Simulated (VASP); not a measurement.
Li4ZrO3:

```
Li Zr O
1.0
     4.70057    0.00000    0.00000
     0.00000    4.70057    0.00000
     0.00000    0.00000    4.70057
Li Zr O
4 1 3
Direct
  0.24983 0.24983 0.24983
  0.75017 0.75017 0.24983
  0.24983 0.75017 0.75017
  0.75017 0.24983 0.75017
  0.00000 0.00000 0.00000
  0.00000 0.50000 0.50000
  0.50000 0.00000 0.50000
  0.50000 0.50000 0.00000
```

The cell was generated, and may not be a known phase.

| Property | Result |
| --- | --- |
| Program | VASP 6.6.1 |
| Task | relaxation of cell and atoms |
| Functional | PBE |
| Potentials or basis | VASP PAW PBE potentials, release 64 (Li_sv, Zr_sv, O) |
| Cutoff | 750 eV |
| k mesh | 3 × 3 × 3 |
| Occupations | gaussian, width 0.15 eV |
| Spin | no spin polarisation |

At the start: pressure -3.5 GPa; volume 12.98 Å³/atom.

Problem. How do energy, volume and symmetry change on relaxing?

Solution. Over 9 steps the energy falls by 961.1 meV/atom and the volume is 11.16 Å³/atom (-14.1 %); space group P-43m (No. 215, to 0.1 Å) before and after.

Step by step:
```csv
step,energy change (eV),largest force (eV/Å),pressure (GPa),volume (Å³)
1,0.0000,5.8914,-3.47,103.86
2,-5.3244,3.3205,-5.02,99.69
3,-7.2514,1.7049,-3.04,93.55
4,-7.5927,0.2592,-4.13,95.51
5,-7.6116,0.0524,-3.97,95.17
6,-7.6095,0.2097,-3.89,95.00
7,-7.6812,0.2128,-0.62,90.03
8,-7.6827,0.2134,-0.03,89.25
9,-7.6892,0.0330,-0.01,89.24
```

Final structure:
```yaml
crystal:
  lattice:
    - [4.46884, 0.00000, 0.00000]
    - [0.00000, 4.46884, 0.00000]
    - [0.00000, 0.00000, 4.46884]
  atoms:
    - { symbol: Li, position: [0.32380, 0.32380, 0.32380] }
    - { symbol: Li, position: [0.67620, 0.67620, 0.32380] }
    - { symbol: Li, position: [0.32380, 0.67620, 0.67620] }
    - { symbol: Li, position: [0.67620, 0.32380, 0.67620] }
    - { symbol: Zr, position: [0.00000, 0.00000, 0.00000] }
    - { symbol: O, position: [0.00000, 0.50000, 0.50000] }
    - { symbol: O, position: [0.50000, 0.00000, 0.50000] }
    - { symbol: O, position: [0.50000, 0.50000, 0.00000] }
```

Caveat: the k points lie up to 0.47 Å⁻¹ apart in the final cell, too coarse for converged energies and pressures of a metal; the highest band is partly filled, so the run has too few bands; the relaxation stopped at a loose force limit of 0.08 eV/Å, so its end isn't a converged minimum.

The PBE cell relaxation behind this (8 atoms in its input) needed 5.5 min (wall time) on one MPI rank of Intel Xeon 8481C. Command: `mpirun -np 1 vasp_std > vasp.out`. The host was shared with other jobs.
